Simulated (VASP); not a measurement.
A run of VASP 6.6.1:

INCAR

```
SYSTEM = BaTiO3
PREC     = Accurate       ! precision mode
ENCUT    = 600            ! plane-wave cutoff, eV
EDIFF    = 1E-6           ! SCF threshold, eV
ISMEAR   = 0              ! smearing method
SIGMA    = 0.05           ! smearing width, eV
LREAL    = .FALSE.        ! projectors in reciprocal space
LASPH    = .TRUE.         ! aspherical terms in the spheres
NELM     = 120            ! most SCF steps
ALGO     = Normal         ! electronic algorithm
ISIF     = 2              ! what is computed and relaxed
LWAVE    = .FALSE.        ! write WAVECAR
LCHARG   = .FALSE.        ! write CHGCAR
NBANDS   = 28             ! bands
GGA_COMPAT= .FALSE.
```

Contents of KPOINTS:

```
Automatic mesh
0
G
  6 6 6
  0 0 0
```

Contents of POSCAR:

```
BaTiO3
1.0
    2.7879170987      1.6096046874      2.2805008918
   -2.7879170987      1.6096046874      2.2805008918
    0.0000000000     -3.2192093748      2.2805008918
Ba Ti O
1 1 3
Direct
   -0.0250569333     -0.0250569333     -0.0250569333
    0.5093382133      0.5093382133      0.5093382133
    0.4910325072      0.4910325072      0.9867745297
    0.4910325072      0.9867745297      0.4910325072
    0.9867745297      0.4910325072      0.4910325072
```

Potentials or basis: VASP PAW LDA potentials, release 64 (Ba_sv, Ti_sv, O).

The run is started by

```sh
$ cat potpaw_LDA.64/Ba_sv/POTCAR potpaw_LDA.64/Ti_sv/POTCAR potpaw_LDA.64/O/POTCAR > POTCAR
$ mpirun -np 1 vasp_std > vasp.out
```

Hardware: 1 thread of Intel Xeon 8481C, on a shared host.

Problem. Estimate the wall time of this run.

Solution. Wall time 27 s on 1 thread of Intel Xeon 8481C, with other jobs on the host, peak memory 0.2 GiB. Counts: scf iterations 16, k points 32.
